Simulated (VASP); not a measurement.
Here is a VASP 6.6.1 calculation.

The input INCAR:

```
SYSTEM = TePtW5
PREC = Accurate
ENCUT = 500
EDIFF = 1E-6
ISMEAR = 0
SIGMA = 0.2
LREAL = .FALSE.
LASPH = .TRUE.
NELM = 120
ALGO = Normal
ISIF = 2
LWAVE = .FALSE.
LCHARG = .FALSE.
GGA = PE
NBANDS = 52
GGA_COMPAT = .FALSE.
```

KPOINTS

```
regular mesh
0
G
  3 3 3
  0 0 0
```

POSCAR

```
TePtW5
1.0
    0.0000000000      4.5126646776      4.5126646776
    4.5126646776      0.0000000000      4.5126646776
    4.5126646776      4.5126646776      0.0000000000
Te Pt W
1 1 5
Direct
    0.5000000000      0.5000000000      0.5000000000
    0.7500000000      0.7500000000      0.7500000000
    0.2500000000      0.2500000000      0.2500000000
    0.9038032860      0.9038032860      0.9038032860
    0.9038032860      0.9038032860      0.2885901419
    0.9038032860      0.2885901419      0.9038032860
    0.2885901419      0.9038032860      0.9038032860
```

Potentials or basis: VASP PAW PBE potentials, release 64 (Te, Pt, W_sv).

Run with:

```sh
$ cat potpaw_PBE.64/Te/POTCAR potpaw_PBE.64/Pt/POTCAR potpaw_PBE.64/W_sv/POTCAR > POTCAR
$ mpirun -np 1 vasp_std > vasp.out
```

(1) Estimate the largest force.

(2) Estimate the pressure.

(3) Estimate the band gap on the k mesh.

Answers

(1) 0.102 eV/Å.

(2) 0.5 GPa.

(3) zero (bands 43 and 44 overlap by 0.49 eV).

Caveat: the k points lie up to 0.40 Å⁻¹ apart; spin-orbit coupling is left out, which moves the levels of the heavy elements.

The PBE single point behind this (7 atoms in its input) needed 59 s on one MPI rank of Intel Xeon 8481C. The host was shared with other jobs, which can slow a run.
